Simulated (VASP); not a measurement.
# Al2Ru (P4/nmm) in VASP: notebook, part 2 of 2

VASP 6.6.1.

### Step 3. Single point, PBEsol (the distance across one plane changed)

INCAR

```
SYSTEM = Al2Ru
PREC     = Accurate       ! precision mode
ENCUT    = 520            ! plane-wave cutoff, eV
EDIFF    = 1E-7           ! SCF threshold, eV
ISMEAR   = 0              ! smearing method
SIGMA    = 0.15           ! smearing width, eV
LREAL    = .FALSE.        ! projectors in reciprocal space
LASPH    = .TRUE.         ! aspherical terms in the spheres
NELM     = 100            ! most SCF steps
ALGO     = Fast           ! electronic algorithm
ISIF     = 2              ! what is computed and relaxed
LWAVE    = .FALSE.        ! write WAVECAR
LCHARG   = .FALSE.        ! write CHGCAR
GGA      = PS             ! functional
NBANDS   = 52             ! bands
```

KPOINTS

```
regular mesh
0
G
  15 15 3
  0 0 0
```

POSCAR

```
Al2Ru
1.0
   -3.1213577640      0.0000000000      0.0000000000
    0.0000000000     -3.1213577640      0.0000000000
    0.0000000000      0.0000000000     17.3462082954
Al Ru
8 4
Direct
    0.5000000000      0.5000000000      0.4414360989
    1.0000000000      1.0000000000      0.1986422847
    0.5000000000      0.5000000000      0.9270237273
    1.0000000000      1.0000000000      0.6842299131
    0.0000000000      0.0000000000      0.0441515295
    0.5000000000      0.5000000000      0.7725329721
    0.0000000000      0.0000000000      0.5297391579
    0.5000000000      0.5000000000      0.2869453437
    0.0000000000      0.0000000000      0.3641907213
    0.5000000000      0.5000000000      0.1213969071
    0.0000000000      0.0000000000      0.8497783497
    0.5000000000      0.5000000000      0.6069845355
```

Potentials or basis: VASP PAW PBE potentials, release 64 (Al, Ru_pv).

Command:

```bash
> cat potpaw_PBE.64/Al/POTCAR potpaw_PBE.64/Ru_pv/POTCAR > POTCAR
> mpirun -np 1 vasp_std > vasp.out
```

OUTCAR:

```text
SYSTEM = Al2Ru
   PREC = Accurate
   ENCUT = 520
   EDIFF = 1E-7
   ISMEAR = 0
   LREAL = .FALSE.
   LASPH = .TRUE.
   NELM = 100
   ISIF = 2
   GGA = PS

 ion  position               nearest neighbor table
   1  0.500  0.500  0.441-   9 2.58   9 2.58   9 2.58   9 2.58   8 2.68   7 2.69   7 2.69   7 2.69
                             7 2.69  12 2.87
   2  0.000  0.000  0.199-  10 2.58  10 2.58  10 2.58  10 2.58   5 2.68   8 2.69   8 2.69   8 2.69
                             8 2.69   9 2.87
   3  0.500  0.500  0.927-  11 2.58  11 2.58  11 2.58  11 2.58   6 2.68   5 3.00   5 3.00   5 3.00
                             5 3.00
   4  0.000  0.000  0.684-  12 2.58  12 2.58  12 2.58  12 2.58   7 2.68   6 2.69   6 2.69   6 2.69
                             6 2.69  11 2.87
   5  0.000  0.000  0.044-  10 2.58  10 2.58  10 2.58  10 2.58   2 2.68   3 3.00   3 3.00   3 3.00
                             3 3.00
   6  0.500  0.500  0.773-  11 2.58  11 2.58  11 2.58  11 2.58   3 2.68   4 2.69   4 2.69   4 2.69
                             4 2.69  12 2.87
   7  0.000  0.000  0.530-  12 2.58  12 2.58  12 2.58  12 2.58   4 2.68   1 2.69   1 2.69   1 2.69
                             1 2.69   9 2.87
   8  0.500  0.500  0.287-   9 2.58   9 2.58   9 2.58   9 2.58   1 2.68   2 2.69   2 2.69   2 2.69
                             2 2.69  10 2.87
   9  0.000  0.000  0.364-   1 2.58   8 2.58   1 2.58   8 2.58   1 2.58   8 2.58   1 2.58   8 2.58
                             2 2.87   7 2.87
  10  0.500  0.500  0.121-   2 2.58   5 2.58   2 2.58   5 2.58   2 2.58   5 2.58   2 2.58   5 2.58
                             8 2.87
  11  0.000  0.000  0.850-   3 2.58   6 2.58   3 2.58   6 2.58   3 2.58   6 2.58   3 2.58   6 2.58
                             4 2.87
  12  0.500  0.500  0.607-   7 2.58   7 2.58   7 2.58   7 2.58   4 2.58   4 2.58   4 2.58   4 2.58
                             1 2.87   6 2.87

  LATTYP: Found a simple tetragonal cell.
 ALAT       =     3.1213577640
 C/A-ratio  =     5.5572637317

  Lattice vectors:

 A1 = (  -3.1213577640,   0.0000000000,   0.0000000000)
 A2 = (   0.0000000000,  -3.1213577640,   0.0000000000)
 A3 = (   0.0000000000,   0.0000000000,  17.3462082954)

Analysis of symmetry for initial positions (statically):
[... 179 lines left out ...]
 RMM-DIIS sequential band-by-band and
 Gauss-broadening in eV      SIGMA  =   0.15
  energy-cutoff  :      520.00
  volume of cell :      169.00
 maximum number of plane-waves:      4602
 NGX is ok and might be reduce to    24

 number of electron      79.9999978 magnetization

 Free energy of the ion-electron system (eV)
  ---------------------------------------------------
  ext. energy  EPLUGINS =         0.00000000
  ---------------------------------------------------
  free energy    TOTEN  =       -80.93658288 eV

  energy without entropy =      -80.91915566  energy(sigma->0) =      -80.92786927

 E-fermi :  10.2159     XC(G=0): -11.8778

 val. band max:       10.1512699747   @ k =   0.3333   0.2667   0.0000
 cond. band min:      10.2508435335   @ k =   0.3333   0.3333   0.0000
 fundamental gap:      0.0995735588
 Fermi energy:        10.2158803241

 k-point     1 :       0.0000    0.0000    0.0000
  band No.  band energies     occupation
      1     -32.4083      2.00000
      2     -32.4083      2.00000
      3     -32.4083      2.00000
      4     -32.4083      2.00000
      5     -32.3366      2.00000
      6     -32.3366      2.00000
[... 1309 lines left out ...]
     51      14.2877      0.00000
     52      14.3231      0.00000

 [... further k-points ...]
[... 5 lines left out ...]
  --------------------------------------------------------------------------------------
  -------------------------------------------------------------------------------------
  Total       -2.4317806     -2.4317806     -3.6249284      0.0000000      0.0000000      0.0000000
  in kB      -23.0538422    -23.0538422    -34.3651590      0.0000000      0.0000000      0.0000000
  external PRESSURE =     -26.8242811 kB  Pullay stress =       0.0000000 kB

 VOLUME and BASIS-vectors are now :
 -----------------------------------------------------------------------------
  energy-cutoff  :      520.00
  volume of cell :      169.00
      direct lattice vectors                 reciprocal lattice vectors
    -3.121357764  0.000000000  0.000000000    -0.320373400  0.000000000  0.000000000
     0.000000000 -3.121357764  0.000000000     0.000000000 -0.320373400  0.000000000
     0.000000000  0.000000000 17.346208295     0.000000000  0.000000000  0.057649486

 POSITION                                       TOTAL-FORCE (eV/Angst)
 -----------------------------------------------------------------------------------
     -1.56068     -1.56068      7.65724         0.000000     -0.000000      0.002961
      0.00000      0.00000      3.44569         0.000000      0.000000     -0.104897
     -1.56068     -1.56068     16.08035         0.000000     -0.000000      1.036883
      0.00000      0.00000     11.86879         0.000000     -0.000000      0.024840
      0.00000      0.00000      0.76586         0.000000      0.000000     -1.036883
     -1.56068     -1.56068     13.40052         0.000000     -0.000000      0.104897
      0.00000      0.00000      9.18897         0.000000      0.000000     -0.002961
     -1.56068     -1.56068      4.97741         0.000000      0.000000     -0.024840
      0.00000      0.00000      6.31733         0.000000     -0.000000     -0.035480
     -1.56068     -1.56068      2.10578         0.000000      0.000000     -0.012385
      0.00000      0.00000     14.74043         0.000000     -0.000000      0.012385
     -1.56068     -1.56068     10.52888        -0.000000      0.000000      0.035480
 -----------------------------------------------------------------------------------
    total drift:                               -0.000000      0.000000      0.000020

  FREE ENERGIE OF THE ION-ELECTRON SYSTEM (eV)
  ---------------------------------------------------
  free  energy   TOTEN  =       -80.9365828778 eV

  energy  without entropy=      -80.9191556616  energy(sigma->0) =      -80.92786927
```

OSZICAR:

```text
N       E                     dE             d eps       ncg     rms          rms(c)
DAV:   1     0.641558740469E+03    0.64156E+03   -0.42100E+04  8576   0.146E+03
DAV:   2    -0.501657999277E+02   -0.69172E+03   -0.65681E+03  8192   0.386E+02
DAV:   3    -0.840526805156E+02   -0.33887E+02   -0.32461E+02  9084   0.765E+01
DAV:   4    -0.848006848922E+02   -0.74800E+00   -0.74392E+00  8836   0.104E+01
[... 12 lines left out ...]
RMM:  17    -0.809365825882E+02    0.90067E-06   -0.94845E-06  8456   0.149E-02    0.156E-02
RMM:  18    -0.809365828125E+02   -0.22433E-06   -0.26121E-06  9443   0.524E-03    0.160E-02
RMM:  19    -0.809365826503E+02    0.16220E-06   -0.30179E-07  6169   0.182E-03    0.112E-02
RMM:  20    -0.809365828202E+02   -0.16991E-06   -0.76231E-08  4982   0.110E-03    0.128E-02
RMM:  21    -0.809365828778E+02   -0.57566E-07   -0.90759E-08  4880   0.103E-03
   1 F= -.80936583E+02 E0= -.80927869E+02  d E =-.174272E-01
```

stdout:

```text
POSCAR found type information on POSCAR AlRu
 POSCAR found :  2 types and      12 ions
 scaLAPACK will be used
 -----------------------------------------------------------------------------
|                                                                             |
|                                                                             |
|     You enforced a specific xc type in the INCAR file but a different       |
|     I HOPE YOU KNOW WHAT YOU ARE DOING!                                     |
|                                                                             |
 -----------------------------------------------------------------------------

 LDA part: xc-table for (Slater+PW92), standard interpolation
 POSCAR, INCAR and KPOINTS ok, starting setup
 FFT: planning ... GRIDC
 FFT: planning ... GRID_SOFT
 FFT: planning ... GRID
 WAVECAR not read
 entering main loop
```

Wall time 23 min (1 thread of Oxide Virtual Turin-like, shared host); peak memory 0.55 GiB.

What came out:

| Property | Result |
| --- | --- |
| Free energy | -80.9366 eV |
| Pressure | -2.7 GPa |
| Largest force | 1.037 eV/Å |
| Band gap on the k mesh | zero (bands 40 and 41 overlap by 0.17 eV) |

Forces in eV/Å, atoms in the order of the input:
```
Al   0.000  0.000  0.003
Al   0.000  0.000 -0.105
Al   0.000  0.000  1.037
Al   0.000  0.000  0.025
Al   0.000  0.000 -1.037
Al   0.000  0.000  0.105
Al   0.000  0.000 -0.003
Al   0.000  0.000 -0.025
Ru   0.000  0.000 -0.035
Ru   0.000  0.000 -0.012
Ru   0.000  0.000  0.012
Ru   0.000  0.000  0.035
```

Stress tensor (GPa, compression positive):
```
-2.31  0.00  0.00
 0.00 -2.31  0.00
 0.00  0.00 -3.44
```

Levels at points of the mesh, in eV from the Fermi level:
| k point | band 37 | band 38 | band 39 | band 40 | band 41 | band 42 | band 43 | band 44 |
| --- | --- | --- | --- | --- | --- | --- | --- | --- |
| (0.00, 0.00, 0.00) | -1.01 | -0.99 | -0.93 | -0.93 | 1.76 | 3.25 | 3.25 | 3.41 |

Caveat: the cell differs from its parent crystal (the distance across one plane changed); the PAW data sets were made with another functional, which shifts forces and pressure a little.

The gap in the log of VASP goes by the Fermi energy; the results here count the filled bands.